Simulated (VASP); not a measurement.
Input of a VASP 6.6.1 run:

INCAR

```
ALGO     = Normal         # electronic algorithm
EDIFF    = 1E-7           # SCF threshold, eV
EDIFFG   = -0.02          # ionic threshold
ENCUT    = 500            # plane-wave cutoff, eV
GGA      = CA             # functional
GGA_COMPAT= F            
IBRION   = 2              # ionic algorithm
ISIF     = 3              # what is computed and relaxed
ISMEAR   = 1              # smearing method
LASPH    = T              # aspherical terms in the spheres
LCHARG   = F              # write CHGCAR
LREAL    = F              # projectors in reciprocal space
LWAVE    = F              # write WAVECAR
NELM     = 120            # most SCF steps
NELMIN   = 4            
NSW      = 80             # ionic steps
PREC     = Accurate       # precision mode
PSTRESS  = 200.0        
SIGMA    = 0.05           # smearing width, eV
```

Contents of KPOINTS:

```
k-points
0
Gamma
  7 7 4
```

POSCAR

```
Y
1.0
    3.6000000000      0.0000000000      0.0000000000
   -1.8000000000      3.1176914536      0.0000000000
    0.0000000000      0.0000000000      5.8788000000
Y
2
Direct
    0.3333333333      0.6666666667      0.2500000000
    0.6666666667      0.3333333333      0.7500000000
```

Potentials or basis: VASP PAW LDA potentials, release 64 (Y_sv).

Run with:

```console
$ cat potpaw_LDA.64/Y_sv/POTCAR > POTCAR
$ mpirun -np 1 vasp_std > vasp.out
```

**Question.** Estimate the relaxed cell.

**Answer.** a = 3.162 Å, b = 3.162 Å, c = 5.177 Å, α = 90.00°, β = 90.00°, γ = 120.00°.

**Question.** Estimate the band gap on the k mesh.

**Answer.** Zero (bands 11 and 12 overlap by 2.33 eV).

**Question.** What does it give for the space group after relaxing (to 0.1 Å)?

**Answer.** P6_3/mmc (No. 194).

**Question.** What does it give for the relaxed volume?

**Answer.** 22.41 Å³/atom.

The path:
```tsv
step	energy change (eV)	largest force (eV/Å)	pressure (GPa)	volume (Å³)
1	0.0000	0.0000	-3.90	65.98
2	5.3989	0.0000	91.40	29.24
3	0.4772	0.0000	16.28	46.61
4	0.6453	0.0000	19.46	45.11
5	0.6907	0.0000	20.29	44.74
6	0.6950	0.0000	20.36	44.69
7	0.6998	0.0000	20.41	44.65
8	0.6523	0.0000	19.54	45.03
9	0.6777	0.0000	20.00	44.82
```

Caveat: the cell is relaxed towards a set pressure, so the run minimises the enthalpy, not the energy; the volume moved by over 15 % at a fixed basis, so the end points are rough.

The LDA cell relaxation behind this (2 atoms in its input) took 2.8 min of wall time on one MPI rank of Intel Xeon 8481C. The host was shared with other jobs, which can slow a run.
